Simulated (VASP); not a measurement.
# MgCdF4 (P-6m2) in VASP: a series of runs

The runs below take MgCdF4 through single point, with PBE.

All numbers are computed with VASP 6.6.1; they aren't measurements. Logs are shortened: lines on timing, memory, paths and dates and some standing lists are left out, and cuts for length are marked.

## Step 1: The cell of the first run

It takes space group P-6m2 (No. 187, hexagonal). The conventional cell has a = 5.157 Å, b = 5.157 Å, c = 3.617 Å, α = 90.00°, β = 90.00°, γ = 120.00°. Mg (site symmetry -6m2) has 3 Cd at 2.98 Å and 15 F at 2.98 to 3.15 Å and 2 Mg at 3.62 Å within 3.9 Å. Within 3.0 Å of Cd (site symmetry -6m2) lie 9 F at 2.29 to 2.98 Å and 3 Mg at 2.98 Å. F (site symmetry -6m2) has 6 F at 2.40 Å and 3 Mg at 2.98 Å and 3 Cd at 2.98 Å within 3.2 Å. F (site symmetry mm2) has 2 Cd at 2.29 Å and 6 F at 2.40 to 2.72 Å within 3.0 Å.

The cell was generated, and may not be a known phase.

## Step 2: Single point, PBE

Input file INCAR:

```
SYSTEM = MgCdF4
PREC = Accurate
ENCUT = 520
EDIFF = 1E-6
ISMEAR = 0
SIGMA = 0.1
LREAL = .FALSE.
LASPH = .TRUE.
NELM = 80
ALGO = Normal
ISIF = 2
LWAVE = .FALSE.
LCHARG = .FALSE.
GGA = PE
NBANDS = 30
```

Input file KPOINTS:

```
Automatic mesh
0
G
  6 6 4
  0 0 0
```

Input file POSCAR:

```
MgCdF4
1.0
    5.1573314206      0.0000000000      0.0000000000
   -2.5786657103      4.4663800260      0.0000000000
    0.0000000000      0.0000000000      3.6167601911
Mg Cd F
1 1 4
Direct
    0.0000000000      0.0000000000      0.0000000000
    0.3333333333      0.6666666667      0.0000000000
    0.6666666667      0.3333333333      0.0000000000
    1.0183265352      0.5091632676      0.5000000000
    0.4908367324      0.5091632676      0.5000000000
    0.4908367324     -0.0183265352      0.5000000000
```

Potentials or basis: VASP PAW PBE potentials, release 64 (Mg, Cd, F).

The run is started by

```console
$ cat potpaw_PBE.64/Mg/POTCAR potpaw_PBE.64/Cd/POTCAR potpaw_PBE.64/F/POTCAR > POTCAR
$ mpirun -np 1 vasp_std > vasp.out
```

OUTCAR:

```text
SYSTEM = MgCdF4
   PREC = Accurate
   ENCUT = 520
   EDIFF = 1E-6
   ISMEAR = 0
   LREAL = .FALSE.
   LASPH = .TRUE.
   NELM = 80
   ISIF = 2
   GGA = PE

 ion  position               nearest neighbor table
   1  0.000  0.000  0.000-   2 2.98   2 2.98   2 2.98
   2  0.333  0.667  0.000-   4 2.29   4 2.29   6 2.29   6 2.29   5 2.29   5 2.29   1 2.98   1 2.98
                             1 2.98
   3  0.667  0.333  0.000-
   4  0.018  0.509  0.500-   2 2.29   2 2.29
   5  0.491  0.509  0.500-   2 2.29   2 2.29
   6  0.491  0.982  0.500-   2 2.29   2 2.29

  LATTYP: Found a hexagonal cell.
 ALAT       =     5.1573314206
 C/A-ratio  =     0.7012851989

  Lattice vectors:

 A1 = (   5.1573314206,   0.0000000000,   0.0000000000)
 A2 = (  -2.5786657103,   4.4663800260,   0.0000000000)
 A3 = (   0.0000000000,   0.0000000000,   3.6167601911)

Analysis of symmetry for initial positions (statically):
=====================================================================
 Subroutine PRICEL returns:
 Original cell was already a primitive cell.

 Routine SETGRP: Setting up the symmetry group for a
 hexagonal supercell.

 Subroutine GETGRP returns: Found 12 space group operations
 (whereof 12 operations were pure point group operations)
 out of a pool of 24 trial point group operations.

The static configuration has the point symmetry D_3h.

Analysis of symmetry for dynamics (positions and initial velocities):
=====================================================================
 Subroutine PRICEL returns:
 Original cell was already a primitive cell.

 Routine SETGRP: Setting up the symmetry group for a
 hexagonal supercell.

 Subroutine GETGRP returns: Found 12 space group operations
 (whereof 12 operations were pure point group operations)
 out of a pool of 24 trial point group operations.

The dynamic configuration has the point symmetry D_3h.

 Subroutine INISYM returns: Found 12 space group operations
 (whereof 12 operations are pure point group operations),
 and found     1 'primitive' translations

----------------------------------------------------------------------------------------

                                     Primitive cell

  volume of cell :      83.3106

  direct lattice vectors                    reciprocal lattice vectors
     5.157331421  0.000000000  0.000000000     0.193898728  0.111947483  0.000000000
    -2.578665710  4.466380026  0.000000000     0.000000000  0.223894965  0.000000000
     0.000000000  0.000000000  3.616760191     0.000000000  0.000000000  0.276490546

  length of vectors
     5.157331421  5.157331421  3.616760191     0.223894965  0.223894965  0.276490546

  position of ions in fractional coordinates (direct lattice)
     0.000000000  0.000000000  0.000000000
     0.333333333  0.666666667  0.000000000
     0.666666667  0.333333333  0.000000000
     0.018326535  0.509163268  0.500000000
     0.490836732  0.509163268  0.500000000
     0.490836732  0.981673465  0.500000000

  ion indices of the primitive-cell ions
   primitive index   ion index
                 1           1
                 2           2
                 3           3
                 4           4
                 5           5
                 6           6

----------------------------------------------------------------------------------------

 KPOINTS: Automatic mesh

Automatic generation of k-mesh.
 Grid dimensions read from file:
 generate k-points for:    6    6    4

 Generating k-lattice:

  Cartesian coordinates                     Fractional coordinates (reciprocal lattice)
     0.032316455  0.018657914  0.000000000     0.166666667  0.000000000  0.000000000
     0.000000000  0.037315828  0.000000000     0.000000000  0.166666667  0.000000000
     0.000000000  0.000000000  0.069122637     0.000000000  0.000000000  0.250000000

  Length of vectors
     0.037315828  0.037315828  0.069122637

  Shift w.r.t. Gamma in fractional coordinates (k-lattice)
     0.000000000  0.000000000  0.000000000

 Subroutine IBZKPT returns following result:
 ===========================================

 Found     21 irreducible k-points:

 Following reciprocal coordinates:
            Coordinates               Weight
  0.000000  0.000000  0.000000      1.000000
  0.166667  0.000000  0.000000      6.000000
  0.333333 -0.000000  0.000000      6.000000
  0.500000 -0.000000  0.000000      3.000000
  0.166667  0.166667  0.000000      6.000000
  0.333333  0.166667  0.000000     12.000000
[... 13 lines left out ...]
  0.333333  0.166667  0.500000     12.000000
  0.333333  0.333333  0.500000      2.000000
   k-points           NKPTS =     21   k-points in BZ     NKDIM =     21   number of bands    NBANDS=     30
   number of dos      NEDOS =    301   number of ions     NIONS =      6
   total plane-waves  NPLWV =  44800
   dimension x,y,z NGX =    40 NGY =   40 NGZ =   28
   dimension x,y,z NGXF=    80 NGYF=   80 NGZF=   56
   ions per type =               1   1   4
   NGX,Y,Z   is equivalent  to a cutoff of  12.89, 12.89, 12.87 a.u.
   NGXF,Y,Z  is equivalent  to a cutoff of  25.79, 25.79, 25.74 a.u.
 SYSTEM =  MgCdF4
   PREC   = accura    normal or accurate (medium, high low for compatibility)
   ISTART =      0    job   : 0-new  1-cont  2-samecut
   ICHARG =      2    charge: 1-file 2-atom 10-const
   ISPIN  =      1    spin polarized calculation?
   LNONCOLLINEAR =      F non collinear calculations
   LSORBIT =      F    spin-orbit coupling
   LASPH  =      T    aspherical Exc in radial PAW
   ENCUT  =  520.0 eV  38.22 Ry    6.18 a.u.   9.59  9.59  6.72*2*pi/ulx,y,z
   NELM   =     80;   NELMIN=  2; NELMDL= -5     # of ELM steps
   EDIFF  = 0.1E-05   stopping-criterion for ELM
   LREAL  =      F    real-space projection
   EDIFFG = 0.1E-04   stopping-criterion for IOM
   NSW    =      0    number of steps for IOM
   IBRION =     -1    ionic relax: 0-MD 1-quasi-New 2-CG
   NFREE  =      0    steps in history (QN), initial steepest desc. (CG)
   ISIF   =      2    stress and relaxation
   ISYM   =      2    0-nonsym 1-usesym 2-fastsym
   POTIM  = 0.5000    time-step for ionic-motion
   TEBEG  =    0.0;   TEEND  =   0.0 temperature during run
   PSTRESS=    0.0 pullay stress
   NELECT =      42.0000    total number of electrons
   NUPDOWN=      -1.0000    fix difference up-down
   EMIN   =  10.00;   EMAX   =-10.00  energy-range for DOS
   EFERMI =   0.00;   METHOD = LEGACY
   ISMEAR =     0;   SIGMA  =   0.10  broadening in eV -4-tet -1-fermi 0-gaus
   EFERMI_NEDOS =   21; number of points for ismear=-14 and -15
   IALGO  =     38    algorithm
   IMIX   =      4    mixing-type and parameters
     AMIX     =   0.40;   BMIX     =  1.00
     AMIX_MAG =   1.60;   BMIX_MAG =  1.00
  volume/ion in A,a.u.               =      13.89        93.70
  Fermi-wavevector in a.u.,A,eV,Ry     =   1.302940  2.462200 23.097970  1.697653
  Thomas-Fermi vector in A             =   2.433975
   LORBIT       =      0    0 simple, 1 ext, 2 COOP (PROOUT), +10 PAW based schemes
   GGA     = PE    functional components
   LHFCALC =     F    Hartree Fock is set to
   AEXX    =    0.0000 exact exchange contribution
   IVDW    =     0    specifies the selected vdW correction
   LEPSILON=     F    determine dielectric tensor
   LRPA    =     F    only Hartree local field effects (RPA)
 non-spin polarized calculation
 Gauss-broadening in eV      SIGMA  =   0.10
  energy-cutoff  :      520.00
  volume of cell :       83.31
 maximum number of plane-waves:      2270
 NGX is ok and might be reduce to    40

 number of electron      42.0000026 magnetization

 Free energy of the ion-electron system (eV)
  ---------------------------------------------------
  ext. energy  EPLUGINS =         0.00000000
  ---------------------------------------------------
  free energy    TOTEN  =       -16.73935892 eV

  energy without entropy =      -16.72863989  energy(sigma->0) =      -16.73399941

 E-fermi :   0.5560     XC(G=0):  -9.6629

 val. band max:        0.4934621648   @ k =   0.1667   0.1667   0.0000
 cond. band min:       0.5662513570   @ k =   0.5000  -0.0000   0.5000
 fundamental gap:      0.0727891922
 Fermi energy:         0.5560323229

 k-point     1 :       0.0000    0.0000    0.0000
  band No.  band energies     occupation
      1     -21.3596      2.00000
      2     -20.3895      2.00000
      3     -20.3895      2.00000
      4     -19.3492      2.00000
      5      -6.9611      2.00000
      6      -6.8973      2.00000
[... 22 lines left out ...]
     29      12.0587      0.00000
     30      13.9123      0.00000

 k-point     2 :       0.1667    0.0000    0.0000
  band No.  band energies     occupation
      1     -21.3159      2.00000
      2     -20.4615      2.00000
      3     -20.3906      2.00000
      4     -19.3241      2.00000
      5      -6.9730      2.00000
      6      -6.9066      2.00000
[... 22 lines left out ...]
     29      12.3523      0.00000
     30      13.6813      0.00000

 k-point     3 :       0.3333   -0.0000    0.0000
  band No.  band energies     occupation
      1     -21.2027      2.00000
      2     -20.6250      2.00000
      3     -20.3923      2.00000
      4     -19.2795      2.00000
      5      -6.9696      2.00000
      6      -6.9247      2.00000
[... 22 lines left out ...]
     29      12.8637      0.00000
     30      13.4512      0.00000

 k-point     4 :       0.5000   -0.0000    0.0000
  band No.  band energies     occupation
      1     -21.1165      2.00000
      2     -20.7339      2.00000
      3     -20.3933      2.00000
      4     -19.2594      2.00000
      5      -6.9554      2.00000
      6      -6.9336      2.00000
[... 517 lines left out ...]
     29      10.9268      0.00000
     30      11.6211      0.00000

 k-point    20 :       0.3333    0.1667    0.5000
  band No.  band energies     occupation
      1     -20.9639      2.00000
      2     -20.5597      2.00000
      3     -20.4044      2.00000
      4     -19.5241      2.00000
      5      -6.9227      2.00000
      6      -6.8997      2.00000
[... 22 lines left out ...]
     29      11.4634      0.00000
     30      12.6719      0.00000

 k-point    21 :       0.3333    0.3333    0.5000
  band No.  band energies     occupation
      1     -20.9375      2.00000
      2     -20.5874      2.00000
      3     -20.4062      2.00000
      4     -19.5238      2.00000
      5      -6.9207      2.00000
      6      -6.8865      2.00000
[... 22 lines left out ...]
     29      12.0597      0.00000
     30      12.2371      0.00000

------------------------ aborting loop because EDIFF is reached ----------------------------------------

  FORCE on cell =-STRESS in cart. coord.  units (eV):
  Direction    XX          YY          ZZ          XY          YZ          ZX
  --------------------------------------------------------------------------------------
  -------------------------------------------------------------------------------------
  Total        0.1387049      0.1387049      0.3597874      0.0000000      0.0000000      0.0000000
  in kB        2.6674853      2.6674853      6.9192026      0.0000000      0.0000000      0.0000000
  external PRESSURE =       4.0847244 kB  Pullay stress =       0.0000000 kB

 VOLUME and BASIS-vectors are now :
 -----------------------------------------------------------------------------
  energy-cutoff  :      520.00
  volume of cell :       83.31
      direct lattice vectors                 reciprocal lattice vectors
     5.157331421  0.000000000  0.000000000     0.193898728  0.111947483  0.000000000
    -2.578665710  4.466380026  0.000000000     0.000000000  0.223894965  0.000000000
     0.000000000  0.000000000  3.616760191     0.000000000  0.000000000  0.276490546

 POSITION                                       TOTAL-FORCE (eV/Angst)
 -----------------------------------------------------------------------------------
      0.00000      0.00000      0.00000         0.000000      0.000000      0.000000
     -0.00000      2.97759      0.00000         0.000000      0.000000      0.000000
      2.57867      1.48879      0.00000         0.000000      0.000000      0.000000
     -1.21845      2.27412      1.80838        -0.062090     -0.035847     -0.000000
      1.21845      2.27412      1.80838         0.062090     -0.035847     -0.000000
      0.00000      4.38453      1.80838        -0.000000      0.071695     -0.000000
 -----------------------------------------------------------------------------------
    total drift:                                0.000004     -0.000002      0.000000

  FREE ENERGIE OF THE ION-ELECTRON SYSTEM (eV)
  ---------------------------------------------------
  free  energy   TOTEN  =       -16.7393589202 eV

  energy  without entropy=      -16.7286398918  energy(sigma->0) =      -16.73399941
```

Run time: 70 s. Hardware: 1 thread of AMD EPYC (Zen 3), shared host; peak memory 0.19 GiB.

What came out:

```yaml
Free_energy: -16.7394 eV
Pressure: 0.4 GPa
Largest_force: 0.072 eV/Å
Band_gap_on_the_k_mesh: zero (bands 21 and 22 overlap by 0.61 eV)
```

Forces in eV/Å, atoms in the order of the input:
```
Mg   0.000  0.000  0.000
Cd   0.000  0.000  0.000
F    0.000  0.000  0.000
F   -0.062 -0.036  0.000
F    0.062 -0.036  0.000
F    0.000  0.072  0.000
```

Stress tensor (GPa, compression positive):
```
0.27 0.00 0.00
0.00 0.27 0.00
0.00 0.00 0.69
```

Caveat: the k points lie up to 0.43 Å⁻¹ apart, too coarse for converged energies and pressures of a metal.

## Step 3: Single point, PBE

This run uses another cell than the first one, of 14.50 Å³/atom.

Input file INCAR:

```
ALGO = Normal
EDIFF = 1E-6
ENCUT = 520
GGA = PE
ISIF = 2
ISMEAR = 0
LASPH = T
LCHARG = F
LREAL = F
LWAVE = F
NBANDS = 30
NELM = 60
PREC = Accurate
SIGMA = 0.1
```

Input file KPOINTS:

```
k-points
0
Gamma
  6 6 4
```

Input file POSCAR:

```
MgCdF4
1.0
    4.9670469400      0.0000000000      0.0000000000
   -2.4835234700      4.3015888300      0.0000000000
    0.0000000000      0.0000000000      4.0712481300
Mg Cd F
1 1 4
Direct
    0.0000000000      0.0000000000      0.0000000000
    0.3333333300      0.6666666700      0.0000000000
    0.6666666700      0.3333333300      0.0000000000
    0.9995070100      0.4997535000      0.5000000000
    0.5002465000      0.4997535000      0.5000000000
    0.5002465000      0.0004929900      0.5000000000
```

Potentials or basis: VASP PAW PBE potentials, release 64 (Mg, Cd, F).

The run is started by

```console
$ cat potpaw_PBE.64/Mg/POTCAR potpaw_PBE.64/Cd/POTCAR potpaw_PBE.64/F/POTCAR > POTCAR
$ mpirun -np 1 vasp_std > vasp.out
```

Run time: 97 s. Hardware: 1 thread of AMD EPYC (Zen 3), shared host; peak memory 0.2 GiB.

The run converged. Its results:

```yaml
Free_energy: -16.1035 eV
Pressure: -5.9 GPa
Largest_force: 0.798 eV/Å
Band_gap_on_the_k_mesh: zero (bands 21 and 22 overlap by 0.05 eV)
```

Forces in eV/Å, atoms in the order of the input:
```
Mg   0.000  0.000  0.000
Cd   0.000  0.000  0.000
F    0.000  0.000  0.000
F    0.691  0.399  0.000
F   -0.691  0.399  0.000
F    0.000 -0.798  0.000
```

Stress tensor (GPa, compression positive):
```
 -0.69   0.00   0.00
  0.00  -0.69   0.00
  0.00   0.00 -16.32
```

Levels at points of the mesh, in eV from the Fermi level:
```tsv
k point	band 19	band 20	band 21	band 22	band 23	band 24
(0.00, 0.00, 0.00)	-0.63	-0.54	-0.06	-0.06	4.69	4.69
(0.50, 0.00, 0.00)	-1.33	-0.22	-0.16	1.09	1.35	4.68
(0.00, 0.00, 0.50)	-0.62	-0.04	-0.04	0.98	3.59	4.64
(0.50, 0.00, 0.50)	-1.06	-0.33	-0.13	1.39	2.52	4.87
```

Caveat: the k points lie up to 0.39 Å⁻¹ apart; semilocal functionals underestimate gaps, and a narrow one can read as zero.

## Step 4: Single point, PBE

Input file INCAR:

```
  PREC = Accurate
  ENCUT = 520
  EDIFF = 1E-6
  ISMEAR = 0
  SIGMA = 0.1
  LREAL = False
  LASPH = True
  NELM = 80
  ALGO = Normal
  ISIF = 2
  LWAVE = False
  LCHARG = False
  GGA = PE
  NBANDS = 30
```

Input file KPOINTS:

```
Automatic mesh
0
Gamma
  6 6 6
```

Input file POSCAR:

```
MgCdF4
1.0
    5.1573314206      0.0000000000      0.0000000000
   -2.5786657103      4.4663800260      0.0000000000
    0.0000000000      0.0000000000      3.6167601911
Mg Cd F
1 1 4
Direct
    0.0000000000      0.0000000000      0.0000000000
    0.3333333333      0.6666666667      0.0000000000
    0.6666666667      0.3333333333      0.0000000000
    0.0183265352      0.5091632676      0.5000000000
    0.4908367324      0.5091632676      0.5000000000
    0.4908367324      0.9816734648      0.5000000000
```

The run is started by

```console
$ cat potpaw_PBE.64/Mg/POTCAR potpaw_PBE.64/Cd/POTCAR potpaw_PBE.64/F/POTCAR > POTCAR
$ mpirun -np 1 vasp_std > vasp.out
```

It took 2 min on 1 thread of AMD EPYC (Zen 3), shared host; peak memory 0.21 GiB.

The run converged. Its results:

- Free energy: -16.7334 eV
- Pressure: 0.4 GPa
- Largest force: 0.069 eV/Å
- Band gap on the k mesh: zero (bands 21 and 22 overlap by 0.61 eV)

Forces in eV/Å, atoms in the order of the input:
```
Mg   0.000  0.000  0.000
Cd   0.000  0.000  0.000
F    0.000  0.000  0.000
F   -0.059 -0.034  0.000
F    0.059 -0.034  0.000
F    0.000  0.069  0.000
```

Stress tensor (GPa, compression positive):
```
0.28 0.00 0.00
0.00 0.28 0.00
0.00 0.00 0.69
```

Levels at points of the mesh, in eV from the Fermi level:
```tsv
k point	band 19	band 20	band 21	band 22	band 23	band 24
(0.00, 0.00, 0.00)	-1.36	-0.81	-0.81	-0.52	4.54	4.97
(0.50, 0.00, 0.00)	-1.59	-0.80	-0.20	0.67	2.09	4.73
(0.00, 0.00, 0.50)	-0.89	-0.89	-0.60	1.63	2.55	5.01
(0.50, 0.00, 0.50)	-0.96	-0.93	0.04	1.60	3.65	3.79
```

## Step 5: The runs side by side

```tsv
cell	k mesh	gap on the mesh (eV)	pressure (GPa)	largest force (eV/Å)
a = 5.157, b = 5.157, c = 3.617 Å, angles 90.0, 90.0, 120.0°, 6 atoms, atomic positions A	6 × 6 × 4	none	0.4	0.07
a = 4.967, b = 4.967, c = 4.071 Å, angles 90.0, 90.0, 120.0°, 6 atoms, atomic positions B	6 × 6 × 4	none	-5.9	0.80
a = 5.157, b = 5.157, c = 3.617 Å, angles 90.0, 90.0, 120.0°, 6 atoms, atomic positions A	6 × 6 × 6	none	0.4	0.07
```

Alike in all rows: task single point; level PBE; potentials or basis VASP PAW PBE potentials, release 64 (Mg, Cd, F); no spin polarisation; cutoff (eV) 520; smearing gaussian 0.1 eV.

Caveats: some runs use coarse meshes; semilocal functionals underestimate gaps, and a narrow one can read as zero (at least some runs).

Total energies depend on the potentials used, so only differences within one code and one set of settings carry meaning.

The gap in the log of VASP goes by the Fermi energy; the results here count the filled bands.